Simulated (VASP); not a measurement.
# Al3Ni2 (P-3m1) in VASP: further runs

Runs on Al3Ni2. Level: r2SCAN. Tasks: single point.

Program: VASP 6.6.1. These are calculated values, not measurements. Logs are shortened: lines on timing, memory, paths and dates and some standing lists are left out, and cuts for length are marked.

**1. The cell of the first run**

Symmetry: P-3m1, No. 164, trigonal system. Conventional cell: a = 3.606 Å, b = 3.606 Å, c = 4.862 Å, α = 90.00°, β = 90.00°, γ = 120.00°. Al (site symmetry -3m) has 6 Ni at 2.20 Å and 6 Al at 2.69 Å within 2.9 Å. Al (site symmetry 3m) has 5 Ni at 2.31 to 2.44 Å and 6 Al at 2.53 to 2.69 Å within 3.1 Å. Within 2.9 Å of Ni (site symmetry 3m) lie 8 Al at 2.20 to 2.44 Å and 3 Ni at 2.52 Å.

**2. Single point, r2SCAN (strain -0.1000 x Voigt [1, 1, 0, 0, 0, 0])**

The input, POSCAR:

```
Al3Ni2
1.0
    3.6060492260      0.0000000000      0.0000000000
   -1.8030246130      3.1229302370      0.0000000000
    0.0000000000      0.0000000000      4.8615270261
Al Ni
3 2
Direct
    0.0000000000      0.0000000000      0.0000000000
    0.3333333333      0.6666666667      0.6484376367
    0.6666666667      0.3333333333      0.3515623633
    0.3333333333      0.6666666667      0.1462123368
    0.6666666667      0.3333333333      0.8537876632
```

The input, INCAR.step1:

```
ALGO     = Normal         # electronic algorithm
EDIFF    = 1E-4           # SCF threshold, eV
ENCUT    = 520            # plane-wave cutoff, eV
GGA      = PE             # functional
ISMEAR   = 0              # smearing method
LASPH    = True           # aspherical terms in the spheres
LCHARG   = False          # write CHGCAR
LREAL    = False          # projectors in reciprocal space
LWAVE    = True           # write WAVECAR
NBANDS   = 22             # bands
NELM     = 60             # most SCF steps
PREC     = Accurate       # precision mode
SIGMA    = 0.15           # smearing width, eV
```

The input, INCAR.step2:

```
ALGO     = Normal         # electronic algorithm
EDIFF    = 1E-7           # SCF threshold, eV
ENCUT    = 520            # plane-wave cutoff, eV
ISIF     = 2              # what is computed and relaxed
ISMEAR   = 0              # smearing method
ISTART   = 1            
LASPH    = True           # aspherical terms in the spheres
LCHARG   = True           # write CHGCAR
LELF     = True           # ELF
LMIXTAU  = True         
LREAL    = False          # projectors in reciprocal space
LVHAR    = True         
LWAVE    = False          # write WAVECAR
METAGGA  = R2SCAN         # meta-GGA
NBANDS   = 22             # bands
NELM     = 60             # most SCF steps
PREC     = Accurate       # precision mode
SIGMA    = 0.15           # smearing width, eV
```

The input, KPOINTS:

```
k-points
0
Gamma
  12 12 10
```

Potentials or basis: VASP PAW PBE potentials, release 64 (Al, Ni).

Command:

```sh
$ cat potpaw_PBE.64/Al/POTCAR potpaw_PBE.64/Ni/POTCAR > POTCAR
$ cp INCAR.step1 INCAR
$ mpirun -np 1 vasp_std > vasp.out
$ cp INCAR.step2 INCAR
$ mpirun -np 1 vasp_std > vasp.out
```

OUTCAR:

```text
EDIFF = 1E-7
   ENCUT = 520
   ISIF = 2
   ISMEAR = 0
   ISTART = 1
   LASPH = True
   LREAL = False
   METAGGA = R2SCAN
   NELM = 60
   PREC = Accurate

 ion  position               nearest neighbor table
   1  0.000  0.000  0.000-   4 2.20   5 2.20   4 2.20   5 2.20   5 2.20   4 2.20   2 2.69   3 2.69
                             2 2.69   3 2.69   2 2.69   3 2.69
   2  0.333  0.667  0.648-   5 2.31   5 2.31   5 2.31   4 2.42   4 2.44   3 2.53   3 2.53   3 2.53
                             1 2.69   1 2.69   1 2.69
   3  0.667  0.333  0.352-   4 2.31   4 2.31   4 2.31   5 2.42   5 2.44   2 2.53   2 2.53   2 2.53
                             1 2.69   1 2.69   1 2.69
   4  0.333  0.667  0.146-   1 2.20   1 2.20   1 2.20   3 2.31   3 2.31   3 2.31   2 2.42   2 2.44
                             5 2.52   5 2.52   5 2.52
   5  0.667  0.333  0.854-   1 2.20   1 2.20   1 2.20   2 2.31   2 2.31   2 2.31   3 2.42   3 2.44
                             4 2.52   4 2.52   4 2.52

  LATTYP: Found a hexagonal cell.
 ALAT       =     3.6060492260
 C/A-ratio  =     1.3481588080

  Lattice vectors:

 A1 = (   3.6060492260,   0.0000000000,   0.0000000000)
 A2 = (  -1.8030246130,   3.1229302370,   0.0000000000)
 A3 = (   0.0000000000,   0.0000000000,   4.8615270261)

Analysis of symmetry for initial positions (statically):
=====================================================================
 Subroutine PRICEL returns:
 Original cell was already a primitive cell.

 Routine SETGRP: Setting up the symmetry group for a
 hexagonal supercell.

 Subroutine GETGRP returns: Found 12 space group operations
 (whereof 12 operations were pure point group operations)
 out of a pool of 24 trial point group operations.

The static configuration has the point symmetry D_3d.

Analysis of symmetry for dynamics (positions and initial velocities):
=====================================================================
 Subroutine PRICEL returns:
 Original cell was already a primitive cell.

 Routine SETGRP: Setting up the symmetry group for a
 hexagonal supercell.

 Subroutine GETGRP returns: Found 12 space group operations
 (whereof 12 operations were pure point group operations)
 out of a pool of 24 trial point group operations.

The dynamic configuration has the point symmetry D_3d.

 Subroutine INISYM returns: Found 12 space group operations
 (whereof 12 operations are pure point group operations),
 and found     1 'primitive' translations

----------------------------------------------------------------------------------------

                                     Primitive cell

  volume of cell :      54.7478

  direct lattice vectors                    reciprocal lattice vectors
     3.606049226  0.000000000  0.000000000     0.277311800  0.160106042  0.000000000
    -1.803024613  3.122930237  0.000000000     0.000000000  0.320212084  0.000000000
     0.000000000  0.000000000  4.861527026     0.000000000  0.000000000  0.205696686

  length of vectors
     3.606049226  3.606049226  4.861527026     0.320212084  0.320212084  0.205696686

  position of ions in fractional coordinates (direct lattice)
     0.000000000  0.000000000  0.000000000
     0.333333333  0.666666667  0.648437637
     0.666666667  0.333333333  0.351562363
     0.333333333  0.666666667  0.146212337
     0.666666667  0.333333333  0.853787663

  ion indices of the primitive-cell ions
   primitive index   ion index
                 1           1
                 2           2
                 3           3
                 4           4
                 5           5

----------------------------------------------------------------------------------------

 KPOINTS: k-points

Automatic generation of k-mesh.
 Grid dimensions read from file:
 generate k-points for:   12   12   10

 Generating k-lattice:

  Cartesian coordinates                     Fractional coordinates (reciprocal lattice)
     0.023109317  0.013342170  0.000000000     0.083333333 -0.000000000  0.000000000
     0.000000000  0.026684340  0.000000000     0.000000000  0.083333333  0.000000000
     0.000000000  0.000000000  0.020569669     0.000000000  0.000000000  0.100000000

  Length of vectors
     0.026684340  0.026684340  0.020569669

  Shift w.r.t. Gamma in fractional coordinates (k-lattice)
     0.000000000  0.000000000  0.000000000

 Subroutine IBZKPT returns following result:
 ===========================================

 Found    162 irreducible k-points:

 Following reciprocal coordinates:
            Coordinates               Weight
  0.000000  0.000000  0.000000      1.000000
  0.083333  0.000000  0.000000      6.000000
  0.166667  0.000000  0.000000      6.000000
  0.250000  0.000000  0.000000      6.000000
  0.333333  0.000000  0.000000      6.000000
  0.416667 -0.000000  0.000000      6.000000
[... 16 lines left out ...]
  0.166667  0.000000  0.100000      6.000000
  0.000000  0.166667  0.100000      6.000000
 [... further k-points ...]
   k-points           NKPTS =    162   k-points in BZ     NKDIM =    162   number of bands    NBANDS=     22
   number of dos      NEDOS =    301   number of ions     NIONS =      5
   total plane-waves  NPLWV =  28224
   dimension x,y,z NGX =    28 NGY =   28 NGZ =   36
   dimension x,y,z NGXF=    56 NGYF=   56 NGZF=   72
   ions per type =               3   2
   NGX,Y,Z   is equivalent  to a cutoff of  12.91, 12.91, 12.31 a.u.
   NGXF,Y,Z  is equivalent  to a cutoff of  25.82, 25.82, 24.62 a.u.
 SYSTEM =  unknown system
   PREC   = accura    normal or accurate (medium, high low for compatibility)
   ISTART =      1    job   : 0-new  1-cont  2-samecut
   ICHARG =      0    charge: 1-file 2-atom 10-const
   ISPIN  =      1    spin polarized calculation?
   LNONCOLLINEAR =      F non collinear calculations
   LSORBIT =      F    spin-orbit coupling
   LASPH  =      T    aspherical Exc in radial PAW
   ENCUT  =  520.0 eV  38.22 Ry    6.18 a.u.   6.70  6.70  9.04*2*pi/ulx,y,z
   NELM   =     60;   NELMIN=  2; NELMDL=  0     # of ELM steps
   EDIFF  = 0.1E-06   stopping-criterion for ELM
   LREAL  =      F    real-space projection
   EDIFFG = 0.1E-05   stopping-criterion for IOM
   NSW    =      0    number of steps for IOM
   IBRION =     -1    ionic relax: 0-MD 1-quasi-New 2-CG
   NFREE  =      0    steps in history (QN), initial steepest desc. (CG)
   ISIF   =      2    stress and relaxation
   ISYM   =      2    0-nonsym 1-usesym 2-fastsym
   POTIM  = 0.5000    time-step for ionic-motion
   TEBEG  =    0.0;   TEEND  =   0.0 temperature during run
   PSTRESS=    0.0 pullay stress
   NELECT =      29.0000    total number of electrons
   NUPDOWN=      -1.0000    fix difference up-down
   EMIN   =  10.00;   EMAX   =-10.00  energy-range for DOS
   EFERMI =   0.00;   METHOD = LEGACY
   ISMEAR =     0;   SIGMA  =   0.15  broadening in eV -4-tet -1-fermi 0-gaus
   EFERMI_NEDOS =   21; number of points for ismear=-14 and -15
   IALGO  =     38    algorithm
   IMIX   =      4    mixing-type and parameters
     AMIX     =   0.40;   BMIX     =  1.00
     AMIX_MAG =   1.60;   BMIX_MAG =  1.00
  volume/ion in A,a.u.               =      10.95        73.89
  Fermi-wavevector in a.u.,A,eV,Ry     =   1.324602  2.503134 23.872367  1.754569
  Thomas-Fermi vector in A             =   2.454124
   LORBIT       =      0    0 simple, 1 ext, 2 COOP (PROOUT), +10 PAW based schemes
   METAGGA = R2SCAN    functional components
   LHFCALC =     F    Hartree Fock is set to
   AEXX    =    0.0000 exact exchange contribution
   IVDW    =     0    specifies the selected vdW correction
   LEPSILON=     F    determine dielectric tensor
   LRPA    =     F    only Hartree local field effects (RPA)
 non-spin polarized calculation
 Gauss-broadening in eV      SIGMA  =   0.15
  energy-cutoff  :      520.00
  volume of cell :       54.75
 maximum number of plane-waves:      1518
 NGX is ok and might be reduce to    28

 number of electron      29.0000001 magnetization

 Free energy of the ion-electron system (eV)
  ---------------------------------------------------
  ext. energy  EPLUGINS =         0.00000000
  ---------------------------------------------------
  free energy    TOTEN  =       -45.38848275 eV

  energy without entropy =      -45.37543527  energy(sigma->0) =      -45.38195901

 E-fermi :  11.2772     XC(G=0): -13.1130

 val. band max:       11.2707910470   @ k =   0.2500   0.0833   0.3000
 cond. band min:      11.2880414362   @ k =   0.2500   0.0000   0.1000
 fundamental gap:      0.0172503892
 Fermi energy:        11.2772263582

 k-point     1 :       0.0000    0.0000    0.0000
  band No.  band energies     occupation
      1      -1.4497      2.00000
      2       4.1338      2.00000
      3       4.7293      2.00000
      4       6.3729      2.00000
      5       6.3729      2.00000
      6       7.0297      2.00000
[... 14 lines left out ...]
     21      19.7688      0.00000
     22      19.8416      0.00000

 k-point     2 :       0.0833    0.0000    0.0000
  band No.  band energies     occupation
      1      -1.3353      2.00000
      2       4.2168      2.00000
      3       4.7927      2.00000
      4       6.3263      2.00000
      5       6.4241      2.00000
      6       6.9819      2.00000
[... 14 lines left out ...]
     21      19.1094      0.00000
     22      19.3866      0.00000

 k-point     3 :       0.1667    0.0000    0.0000
  band No.  band energies     occupation
      1      -0.9941      2.00000
      2       4.4549      2.00000
      3       4.9648      2.00000
      4       6.1780      2.00000
      5       6.5736      2.00000
      6       6.8434      2.00000
[... 14 lines left out ...]
     21      18.8249      0.00000
     22      19.7458      0.00000
[... 476 lines left out ...]
 k-point    23 :       0.1667    0.0000    0.1000
  band No.  band energies     occupation
      1      -0.9305      2.00000
      2       3.8674      2.00000
      3       5.3884      2.00000
      4       6.1830      2.00000
      5       6.5704      2.00000
      6       6.8414      2.00000
[... 14 lines left out ...]
     21      19.5567      0.00000
     22      19.8183      0.00000

 k-point    24 :       0.0000    0.1667    0.1000
  band No.  band energies     occupation
      1      -0.9308      2.00000
      2       3.8792      2.00000
      3       5.3685      2.00000
      4       6.1886      2.00000
      5       6.5613      2.00000
      6       6.8767      2.00000
[... 14 lines left out ...]
     21      19.2801      0.00000
     22      19.7132      0.00000

 [... further k-points ...]

------------------------ aborting loop because EDIFF is reached ----------------------------------------

  FORCE on cell =-STRESS in cart. coord.  units (eV):
  Direction    XX          YY          ZZ          XY          YZ          ZX
  --------------------------------------------------------------------------------------
  -------------------------------------------------------------------------------------
  Total       20.3374871     20.3374871      9.0484265      0.0000000      0.0000000      0.0000000
  in kB      595.1702780    595.1702780    264.7994076      0.0000000      0.0000000      0.0000000
  external PRESSURE =     485.0466545 kB  Pullay stress =       0.0000000 kB

 VOLUME and BASIS-vectors are now :
 -----------------------------------------------------------------------------
  energy-cutoff  :      520.00
  volume of cell :       54.75
      direct lattice vectors                 reciprocal lattice vectors
     3.606049226  0.000000000  0.000000000     0.277311800  0.160106042  0.000000000
    -1.803024613  3.122930237  0.000000000     0.000000000  0.320212084  0.000000000
     0.000000000  0.000000000  4.861527026     0.000000000  0.000000000  0.205696686

 POSITION                                       TOTAL-FORCE (eV/Angst)
 -----------------------------------------------------------------------------------
      0.00000      0.00000      0.00000        -0.000000      0.000000      0.000000
     -0.00000      2.08195      3.15240        -0.000000     -0.000000     -0.416459
      1.80302      1.04098      1.70913         0.000000      0.000000      0.416459
     -0.00000      2.08195      0.71082         0.000000     -0.000000      0.748212
      1.80302      1.04098      4.15071         0.000000      0.000000     -0.748212
 -----------------------------------------------------------------------------------
    total drift:                               -0.000000      0.000000      0.000000

  FREE ENERGIE OF THE ION-ELECTRON SYSTEM (eV)
  ---------------------------------------------------
  free  energy   TOTEN  =       -45.3884827533 eV

  energy  without entropy=      -45.3754352747  energy(sigma->0) =      -45.38195901
```

Wall time 14 min (1 thread of AMD EPYC 7R43 (Zen 3), shared host); peak memory 0.26 GiB.

Results:

```
Free energy            : -45.3885 eV
Pressure               : 48.5 GPa
Largest force          : 0.748 eV/Å
Band gap on the k mesh : zero (an odd number of electrons rules out a gap without spin polarisation)
```

Forces on the atoms (eV/Å):
```
Al   0.000  0.000  0.000
Al   0.000  0.000 -0.416
Al   0.000  0.000  0.416
Ni   0.000  0.000  0.748
Ni   0.000  0.000 -0.748
```

Stress tensor (GPa, compression positive):
```
59.52  0.00  0.00
 0.00 59.52  0.00
 0.00  0.00 26.48
```

Caveat: the cell differs from its parent crystal (strain -0.1000 x Voigt [1, 1, 0, 0, 0, 0]); the stress differs along the axes, from 26 to 60 GPa; the PAW data sets were made with another functional, which shifts forces and pressure a little. Spin polarisation is off, so any magnetic state and its effect on volume and gap are missing.

**3. Single point, r2SCAN (strain -0.0500 x Voigt [1, 1, 0, 0, 0, 0])**

Changes to POSCAR since step 2:

```diff
@@ -2,4 +2,4 @@
 1.0
-    3.6060492260      0.0000000000      0.0000000000
-   -1.8030246130      3.1229302370      0.0000000000
+    3.8063852941      0.0000000000      0.0000000000
+   -1.9031926470      3.2964263612      0.0000000000
     0.0000000000      0.0000000000      4.8615270261
```

The input, INCAR.step1:

```
SYSTEM = Al3Ni2
  ALGO = Normal
  EDIFF = 1E-4
  ENCUT = 520
  GGA = PE
  ISMEAR = 0
  LASPH = .True.
  LCHARG = .False.
  LREAL = .False.
  LWAVE = .True.
  NBANDS = 22
  NELM = 100
  PREC = Accurate
  SIGMA = 0.15
```

The input, INCAR.step2:

```
SYSTEM = Al3Ni2
  ALGO = Normal
  EDIFF = 1E-6
  ENCUT = 520
  ISIF = 2
  ISMEAR = 0
  ISTART = 1
  LASPH = .True.
  LCHARG = .True.
  LELF = .True.
  LMIXTAU = .True.
  LREAL = .False.
  LVHAR = .True.
  LWAVE = .False.
  METAGGA = R2SCAN
  NBANDS = 22
  NELM = 100
  PREC = Accurate
  SIGMA = 0.15
```

The input, KPOINTS:

```
k-points
0
Gamma
  12 12 10
  0 0 0
```

Potentials or basis: VASP PAW PBE potentials, release 64 (Al, Ni).

Command:

```sh
$ cat potpaw_PBE.64/Al/POTCAR potpaw_PBE.64/Ni/POTCAR > POTCAR
$ cp INCAR.step1 INCAR
$ mpirun -np 1 vasp_std > vasp.out
$ cp INCAR.step2 INCAR
$ mpirun -np 1 vasp_std > vasp.out
```

OUTCAR:

```text
SYSTEM = Al3Ni2
   EDIFF = 1E-6
   ENCUT = 520
   ISIF = 2
   ISMEAR = 0
   ISTART = 1
   LASPH = .True.
   LREAL = .False.
   METAGGA = R2SCAN
   NELM = 100
   PREC = Accurate

 ion  position               nearest neighbor table
   1  0.000  0.000  0.000-   4 2.31   5 2.31   4 2.31   5 2.31   5 2.31   4 2.31   2 2.78   3 2.78
                             2 2.78   3 2.78   2 2.78   3 2.78
   2  0.333  0.667  0.648-   5 2.41   5 2.41   5 2.41   4 2.42   4 2.44   3 2.63   3 2.63   3 2.63
                             1 2.78   1 2.78   1 2.78
[... 810 lines left out ...]
  --------------------------------------------------------------------------------------
  -------------------------------------------------------------------------------------
  Total        8.6547819      8.6547819      3.6578112      0.0000000      0.0000000      0.0000000
  in kB      227.3201224    227.3201224     96.0733736      0.0000000      0.0000000      0.0000000
  external PRESSURE =     183.5712062 kB  Pullay stress =       0.0000000 kB

 VOLUME and BASIS-vectors are now :
 -----------------------------------------------------------------------------
  energy-cutoff  :      520.00
  volume of cell :       61.00
      direct lattice vectors                 reciprocal lattice vectors
     3.806385294  0.000000000  0.000000000     0.262716442  0.151679408  0.000000000
    -1.903192647  3.296426361  0.000000000     0.000000000  0.303358817  0.000000000
     0.000000000  0.000000000  4.861527026     0.000000000  0.000000000  0.205696686

 POSITION                                       TOTAL-FORCE (eV/Angst)
 -----------------------------------------------------------------------------------
      0.00000      0.00000      0.00000        -0.000000      0.000000     -0.000000
     -0.00000      2.19762      3.15240         0.000000      0.000000     -0.140475
      1.90319      1.09881      1.70913        -0.000000     -0.000000      0.140475
     -0.00000      2.19762      0.71082        -0.000000      0.000000      0.287662
      1.90319      1.09881      4.15071         0.000000     -0.000000     -0.287662
 -----------------------------------------------------------------------------------
    total drift:                               -0.000000      0.000000      0.000000

  FREE ENERGIE OF THE ION-ELECTRON SYSTEM (eV)
  ---------------------------------------------------
  free  energy   TOTEN  =       -46.9349990765 eV

  energy  without entropy=      -46.9224626822  energy(sigma->0) =      -46.92873088
```

Run time: 12 min. Hardware: 1 thread of AMD EPYC 7R43 (Zen 3), shared host; peak memory 0.28 GiB.

What came out:

* Free energy: -46.9350 eV
* Pressure: 18.4 GPa
* Largest force: 0.288 eV/Å
* Band gap on the k mesh: zero (an odd number of electrons rules out a gap without spin polarisation)

Forces in eV/Å, atoms in the order of the input:
```
Al   0.000  0.000  0.000
Al   0.000  0.000 -0.140
Al   0.000  0.000  0.140
Ni   0.000  0.000  0.288
Ni   0.000  0.000 -0.288
```

Caveat: the cell differs from its parent crystal (strain -0.0500 x Voigt [1, 1, 0, 0, 0, 0]); the stress differs along the axes, from 10 to 23 GPa; the PAW data sets were made with another functional, which shifts forces and pressure a little.

[end of part 1 of 2]
